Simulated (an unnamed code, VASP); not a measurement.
One calculation of TaBi, two programs

```xyz
2
Lattice="0.0000 3.2305 3.2305 3.2305 0.0000 3.2305 3.2305 3.2305 0.0000" Properties=species:S:1:pos:R:3 pbc="T T T"
Ta    0.0000    0.0000    0.0000
Bi    1.6152    1.6152    1.6152
```

Alike in both runs: task single point; functional PBE; k mesh 15 × 15 × 15; occupations gaussian, width 0.1 eV; no spin polarisation.

```csv
,VASP,unnamed code
version,VASP 6.6.1,unnamed code
potentials or method,"VASP PAW PBE potentials, release 64 (Ta_pv, Bi_d)","scalar-relativistic, plane waves, PAW"
plane-wave cutoff (eV),520,420
valence electrons in the cell,26,28
```

|  | VASP | unnamed code | unnamed code less VASP |
| --- | --- | --- | --- |
| pressure (GPa) | 0.0 | 0.0 | +0.05 |

VASP's potentials hold 26 valence electrons a cell and the unnamed code's 28, so a difference there can come from the potentials and not from the codes.

Neither program's run includes spin-orbit coupling.

Cost of the runs:

|  | VASP | unnamed code |
| --- | --- | --- |
| wall time | not given | 5.7 s |
| run on | 1 core | 2 threads |
| processor | AMD EPYC 7R43 (Zen 3) | Arm Neoverse V2 |
| launch command | `mpirun -np 1 vasp_std > vasp.out` | `dft run input.yaml --threads 2 --pin off --max-ram 2662MiB --backend cpu --events-out ev --progress --plain --runs-dir out` |

Each time is that of a single run on a host shared with other jobs, which can slow it. A time includes anything else that the run computed. The unnamed code was a development build.
